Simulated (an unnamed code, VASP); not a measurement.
Cr in VASP and in the unnamed code

File INCAR:

```
SYSTEM = Cr
ALGO = Normal
DIPOL = 0.5 0.5 0.500
EDIFF = 1E-6
ENCUT = 520
GGA = PE
IDIPOL = 3
ISIF = 2
ISMEAR = -1
ISPIN = 2
LASPH = .True.
LCHARG = .True.
LDIPOL = .True.
LELF = .True.
LMAXMIX = 4
LORBIT = 11
LREAL = .False.
LVACPOTAV = .True.
LVHAR = .True.
LWAVE = .False.
MAGMOM = 2 2 2 2 2
NBANDS = 42
NELM = 150
PREC = Accurate
SIGMA = 0.1
```

KPOINTS

```
k-points
0
Gamma
  14 14 1
  0 0 0
```

POSCAR

```
Cr
1.0
    2.8486260768      0.0000000000      0.0000000000
    0.0000000000      2.8486260768      0.0000000000
    0.0000000000      0.0000000000     21.6973000000
Cr
5
Direct
    0.0000000000      0.0000000000      0.3687105735
    0.5000000000      0.5000000000      0.4343552865
    0.0000000000      0.0000000000      0.5000000000
    0.5000000000      0.5000000000      0.5656447135
    0.0000000000      0.0000000000      0.6312894265
```

Input for the unnamed code:

```yaml
crystal:
  lattice:
    - [2.8486260768, 0.0, 0.0]
    - [0.0, 2.8486260768, 0.0]
    - [0.0, 0.0, 21.6973]
  atoms:
    - { symbol: Cr, position: [0.0, 0.0, 0.3687105735], spin: 2.0 }
    - { symbol: Cr, position: [0.5, 0.5, 0.4343552865], spin: 2.0 }
    - { symbol: Cr, position: [0.0, 0.0, 0.5], spin: 2.0 }
    - { symbol: Cr, position: [0.5, 0.5, 0.5656447135], spin: 2.0 }
    - { symbol: Cr, position: [0.0, 0.0, 0.6312894265], spin: 2.0 }
magnetization:
  spin_polarized: true
kpoints:
  mp_grid: { grid: [14, 14, 1] }
scf:
  occupations: { method: fermi_dirac, width: 0.1 }
hamiltonian:
  xc: pbe
  pseudopotentials: { kind: all_electron, lapw: { basis_error: 0.001 } }
output:
  forces: true
  stress: true
  eigenvalues: true
  populations: true
  dos: { projected: true, de: 0.2, e_range: [-14, 8] }
efield:
  axis: 3
  amplitude: 0
  dipole_correction: true
```

Alike in both runs: task single point; functional PBE; k mesh 14 × 14 × 1; occupations fermi-dirac, width 0.1 eV; collinear spin.

|  | VASP | unnamed code |
| --- | --- | --- |
| version | VASP 6.6.1 | unnamed code |
| potentials or method | VASP PAW PBE potentials, release 64 (Cr_pv), cutoff 520 eV | all-electron LAPW, scalar-relativistic |

```csv
,VASP,unnamed code,unnamed code less VASP
rms of the force components (eV/Å),0.235,0.249,+0.0136
net moment per atom (μB),0.79,0.79,-0.005
size of the moment on the site where the two differ most (μB),2.63,2.56,-0.071
```

Site moments also hang on the region over which each program counts them. Atom by atom the forces differ by 0.016 eV/Å (rms over components). The unnamed code ran all-electron here, and VASP with PAW potentials. The unnamed code's warnings: seeded moment not kept.

How long it took:

- unnamed code: 214 s of wall time on 3 threads of an Arm Neoverse V2, started by `dft run input.yaml --threads 3 --pin off --max-ram 9216MiB --backend cpu --events-out ev --progress --plain --runs-dir out`.

Each time is that of a single run on a host shared with other jobs, which can slow it. A run may also have computed things that aren't shown. The unnamed code was a development build. These times show the scale of the cost.
